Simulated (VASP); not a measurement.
A run of VASP 6.6.1 is set up as follows.

INCAR

```
PREC = Accurate
ENCUT = 520
EDIFF = 1E-6
ISMEAR = 0
SIGMA = 0.1
LREAL = False
LASPH = True
NELM = 100
ALGO = Normal
ISIF = 2
LWAVE = False
LCHARG = False
GGA = PE
NBANDS = 61
```

KPOINTS

```
regular mesh
0
Gamma
  12 12 2
```

POSCAR

```
Si2Ge3
1.0
    2.9695711560      0.0000000000      0.0000000000
   -1.4847855780      2.5717240595      0.0000000000
    0.0000000000      0.0000000000     23.0629711538
Si Ge
4 6
Direct
    0.3333333333      0.6666666667      0.5000000000
    0.6666666667      0.3333333333      0.0000000000
    0.6666666667      0.3333333333      0.4143790713
    0.6666666667      0.3333333333      0.5856209287
    0.3333333333      0.6666666667      0.9028514826
    0.3333333333      0.6666666667      0.0971485174
    0.3333333333      0.6666666667      0.3169387592
    0.3333333333      0.6666666667      0.6830612408
    0.6666666667      0.3333333333      0.2070091182
    0.6666666667      0.3333333333      0.7929908818
```

Potentials or basis: VASP PAW PBE potentials, release 64 (Si, Ge_d).

Launch:

```sh
$ cat potpaw_PBE.64/Si/POTCAR potpaw_PBE.64/Ge_d/POTCAR > POTCAR
$ mpirun -np 1 vasp_std > vasp.out
```

**Question.** Estimate the largest force.

**Answer.** 0.006 eV/Å.

**Question.** What does it give for the pressure?

**Answer.** 0.0 GPa.

Forces in eV/Å, atoms in the order of the input:
```
Si   0.000  0.000  0.000
Si   0.000  0.000  0.000
Si   0.000  0.000  0.006
Si   0.000  0.000 -0.006
Ge   0.000  0.000 -0.001
Ge   0.000  0.000  0.001
Ge   0.000  0.000 -0.002
Ge   0.000  0.000  0.002
Ge   0.000  0.000  0.001
Ge   0.000  0.000 -0.001
```

Cost: the PBE single point behind this (10 atoms in its input) needed 4.7 min (wall time) on one MPI rank of Intel Xeon 6975P-C (Granite Rapids). The host was shared, so the time is rough.
